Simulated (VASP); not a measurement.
Crystal: KF.

```
K F
1.0
     3.40311    0.00000    0.00000
    -1.70156    2.94718    0.00000
     0.00000    0.00000    8.35939
K F
2 2
Cartesian
  0.0000 0.0000 4.1797
  0.0000 0.0000 0.0000
  1.7016 0.9824 6.2695
  0.0000 1.9648 2.0898
```

The cell was generated, and may not be a known phase.

| Item | Value |
| --- | --- |
| Program | VASP 6.6.1 |
| Task | relaxation of cell and atoms |
| Functional | PBE |
| Potentials or basis | VASP PAW PBE potentials, release 64 (K_sv, F_h) |
| Cutoff | 1350 eV |
| k mesh | 5 × 5 × 2 |
| Occupations | gaussian, width 0.15 eV |
| Spin | no spin polarisation |

At the start: pressure -2.7 GPa; volume 20.96 Å³/atom.

Question: How do energy, volume and symmetry change on relaxing?

Answer: Over 7 steps the energy falls by 283.4 meV/atom and the volume is 20.14 Å³/atom (-3.9 %); space group P6_3/mmc (No. 194, to 0.1 Å) before and after.

Step by step:
| step | energy change (eV) | largest force (eV/Å) | pressure (GPa) | volume (Å³) |
| --- | --- | --- | --- | --- |
| 1 | 0.0000 | 0.0000 | -2.74 | 83.84 |
| 2 | -0.8193 | 0.0000 | -0.71 | 79.06 |
| 3 | -1.0410 | 0.0000 | 1.15 | 75.88 |
| 4 | -0.8397 | 0.0000 | 6.95 | 68.58 |
| 5 | -1.0768 | 0.0000 | 2.66 | 73.64 |
| 6 | -1.1244 | 0.0000 | 0.93 | 77.34 |
| 7 | -1.1338 | 0.0000 | -0.26 | 80.57 |

Final structure:
```
K F
1.0
     3.73813    0.00000    0.00000
    -1.86907    3.23732    0.00000
     0.00000    0.00000    6.65804
K F
2 2
Direct
  0.00000 0.00000 0.50000
  0.00000 0.00000 0.00000
  0.66667 0.33333 0.75000
  0.33333 0.66667 0.25000
```

Caveat: the k points lie up to 0.47 Å⁻¹ apart in the final cell; a cell axis changed by over 15 % at a fixed basis, so the end point is rough.

Cost: the PBE cell relaxation behind this (4 atoms in its input) needed 11 min of wall time on one MPI rank of Intel Xeon Platinum 8375C (Ice Lake). The command was `mpirun -np 1 vasp_std > vasp.out`. The host was shared with other jobs, which can slow a run.
